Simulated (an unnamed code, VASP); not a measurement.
# CdS: VASP beside the unnamed code

The input POSCAR:

```
CdS
1.0
    4.1402952726      0.0000000000      0.0000000000
   -2.0701476363      3.5856008852      0.0000000000
    0.0000000000      0.0000000000     13.4921848296
Cd S
4 4
Direct
    0.0000000000      0.0000000000     -0.0003092893
    0.3333333333      0.6666666667      0.2499089020
    0.0000000000      0.0000000000      0.4996907107
    0.6666666667      0.3333333333      0.7499089020
    0.0000000000      0.0000000000      0.1876129722
    0.3333333333      0.6666666667      0.4377874150
    0.0000000000      0.0000000000      0.6876129722
    0.6666666667      0.3333333333      0.9377874150
```

Contents of INCAR.step1:

```
PREC = Accurate
ENCUT = 520
ISMEAR = -1
SIGMA = 0.03
LREAL = False
LASPH = True
NELM = 60
NBANDS = 46
GGA = PE
ALGO = Normal
EDIFF = 1E-4
LWAVE = True
LCHARG = False
```

File INCAR.step2:

```
PREC = Accurate
ENCUT = 520
EDIFF = 1E-7
ISMEAR = -1
SIGMA = 0.03
LREAL = False
LASPH = True
NELM = 60
ALGO = Normal
ISIF = 2
LWAVE = False
LCHARG = True
METAGGA = R2SCAN
LMIXTAU = True
LUSE_VDW = True
IVDW_NL = 2
BPARAM = 11.95
CPARAM = 0.0093
LELF = True
LVHAR = True
NBANDS = 46
ISTART = 1
```

KPOINTS

```
regular mesh
0
Gamma
  12 12 2
```

Input for the unnamed code:

```yaml
crystal:
  lattice:
    - [4.1402952726, 0.0, 0.0]
    - [-2.0701476363, 3.5856008852, 0.0]
    - [0.0, 0.0, 13.4921848296]
  atoms:
    - { symbol: Cd, position: [0.0, 0.0, -0.0003092893] }
    - { symbol: Cd, position: [0.3333333333, 0.6666666667, 0.249908902] }
    - { symbol: Cd, position: [0.0, 0.0, 0.4996907107] }
    - { symbol: Cd, position: [0.6666666667, 0.3333333333, 0.749908902] }
    - { symbol: S, position: [0.0, 0.0, 0.1876129722] }
    - { symbol: S, position: [0.3333333333, 0.6666666667, 0.437787415] }
    - { symbol: S, position: [0.0, 0.0, 0.6876129722] }
    - { symbol: S, position: [0.6666666667, 0.3333333333, 0.937787415] }
kpoints:
  mp_grid: { grid: [12, 12, 2] }
  band_path:
    path:
      - [0.0, 0.0, 0.0]
      - [0.5, 0.0, 0.0]
      - [0.3333333333, 0.3333333333, 0.0]
      - [0.0, 0.0, 0.5]
      - [0.5, 0.0, 0.5]
      - [0.3333333333, 0.3333333333, 0.5]
    npoints: 1
hamiltonian:
  xc: r2scan
  dispersion: rvv10
scf:
  occupations: { method: fermi_dirac, width: 0.03 }
  n_extra_bands: 6
output:
  forces: true
  stress: true
  eigenvalues: true
  write_density: true
  write_potential: true
  elf: true
  volumetric_format: npy
```

Alike in both runs: task single point; functional r2SCAN; dispersion rVV10; k mesh 12 × 12 × 2; occupations fermi-dirac, width 0.03 eV; no spin polarisation.

```csv
,VASP,unnamed code
version,VASP 6.6.1,unnamed code
potentials or method,"VASP PAW PBE potentials, release 64 (Cd, S)","plane waves, PAW"
plane-wave cutoff (eV),520,500
valence electrons in the cell,72,104
```

|  | VASP | unnamed code | unnamed code less VASP |
| --- | --- | --- | --- |
| gap on the k mesh at the Fermi level (eV) | 1.56 | 1.56 | +0.004 |
| pressure (GPa) | 0.4 | 0.0 | -0.40 |

VASP's potentials were made for PBE, not for r2SCAN. VASP's potentials hold 72 valence electrons a cell and the unnamed code's 104, so a difference there can come from the potentials and not from the codes.

Time and hardware:

|  | VASP | unnamed code |
| --- | --- | --- |
| wall time | not given | 60 s |
| run on | 1 core | 4 threads |
| processor | Intel Xeon 6975P-C (Granite Rapids) | Arm Neoverse N1 |
| launch command | `mpirun -np 1 vasp_std > vasp.out` | `dft run input.yaml --threads 4 --pin off --max-ram 4608MiB --backend cpu --events-out ev --progress --plain --runs-dir out` |

Each time is that of a single run on a shared host, so it is rough. A time includes anything else that the run computed. The unnamed code was a development build. These times show the scale of the cost.
